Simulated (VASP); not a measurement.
# H23C2NO10: single point with LDA

System: H23C2NO10.

```
CELL_PARAMETERS angstrom
7.52260 0.00000 0.00000
0.00000 7.52260 0.00000
0.00000 0.00000 7.52260
ATOMIC_POSITIONS crystal
O 0.00925 0.03868 0.81685
O 0.68734 0.91680 0.58138
O 0.45568 0.97920 0.16139
O 0.71760 0.22616 0.01026
O 0.21567 0.39420 0.15996
O 0.24695 0.15512 0.41091
O 0.32324 0.26155 0.85910
O 0.86057 0.92360 0.17442
O 0.82409 0.54738 0.93995
O 0.87499 0.20856 0.52847
H 0.97610 0.08464 0.70076
H 0.01526 0.90304 0.80403
H 0.75265 0.93512 0.69237
H 0.59312 0.83354 0.60770
H 0.35747 0.94482 0.07255
H 0.50227 0.09598 0.12607
H 0.78145 0.10971 0.03055
H 0.62254 0.20417 0.91819
H 0.19630 0.35957 0.03714
H 0.11511 0.46903 0.18149
H 0.19986 0.23998 0.30769
H 0.32898 0.06909 0.34115
H 0.31335 0.36915 0.77518
H 0.26006 0.17152 0.78691
H 0.75683 0.94526 0.25018
H 0.89615 0.80047 0.18071
H 0.74400 0.58622 0.83845
H 0.77607 0.43433 0.95553
H 0.75667 0.16623 0.50690
H 0.94562 0.19152 0.42644
H 0.45629 0.56754 0.23596
H 0.69079 0.55918 0.25959
H 0.58340 0.36735 0.30067
C 0.57033 0.50477 0.31560
C 0.53555 0.54044 0.49690
N 0.49245 0.58219 0.63970
```

| Quantity | Value |
| --- | --- |
| Program | VASP 6.6.1 |
| Task | single point |
| Functional | LDA |
| Potentials or basis | VASP PAW LDA potentials, release 64 (O, H, C, N) |
| Cutoff | 520 eV |
| k mesh | 1 × 1 × 1 |
| Occupations | fermi-dirac, width 0.02 eV |
| Spin | no spin polarisation |
| Dipole correction | no |
| Further INCAR settings | LREAL = Auto; ALGO = Normal; EDIFF = 1e-06; NBANDS = 72 |

* Pressure: -1.0 GPa
* Largest force: 4.088 eV/Å
* Band gap on the k mesh: 3.40 eV

Forces in eV/Å, atoms in the order of the input:
```
O    0.404 -2.657  0.884
O    0.376  0.578 -0.294
O   -1.525 -0.844 -0.863
O   -1.212 -1.019 -0.312
O   -0.006  0.233  0.690
O   -0.061  0.062 -1.838
O   -0.225  1.397 -1.536
O   -0.133  1.224 -0.187
O    0.028  3.685 -1.770
O   -0.091  1.057  1.929
H   -0.381  0.743 -1.358
H    0.015  1.974  0.164
H    0.130  0.087  0.092
H   -0.620 -0.631  0.208
H    1.593  0.802  1.305
H    0.034  0.213 -0.400
H    0.136  0.409 -0.334
H    0.662  0.191  0.645
H    0.553 -0.895 -1.251
H   -0.887  0.787  0.431
H    1.281 -1.111  1.362
H   -1.064  1.009  0.701
H    0.624 -1.187  1.053
H   -0.259 -0.204  0.267
H    0.033 -0.643  0.194
H   -0.247 -0.448 -0.048
H    0.970  0.075  0.992
H   -0.661 -3.479  0.963
H   -0.846 -0.725 -0.161
H    1.320 -0.594 -1.587
H    0.765 -1.006  0.461
H    0.747  0.569  0.072
H   -0.266 -2.142 -0.650
C   -1.277  2.035 -0.248
C   -0.155  0.737  0.572
N    0.244 -0.281 -0.151
```

Stress tensor (GPa, compression positive):
```
-1.64  1.50 -1.85
 1.50  0.01  0.57
-1.85  0.57 -1.31
```

Levels at points of the mesh, in eV from the valence-band top:
| k point | band 44 | band 45 | band 46 | band 47 | band 48 | band 49 | band 50 | band 51 | band 52 | band 53 |
| --- | --- | --- | --- | --- | --- | --- | --- | --- | --- | --- |
| (0.00, 0.00, 0.00) | -1.30 | -1.12 | -0.96 | -0.78 | 0.00 | 3.40 | 4.78 | 5.05 | 5.63 | 5.98 |

Wall time 28 s on 1 thread of Intel Xeon 8481C (shared host), peak memory 0.32 GiB.

Caveat: the k points lie up to 0.84 Å⁻¹ apart.
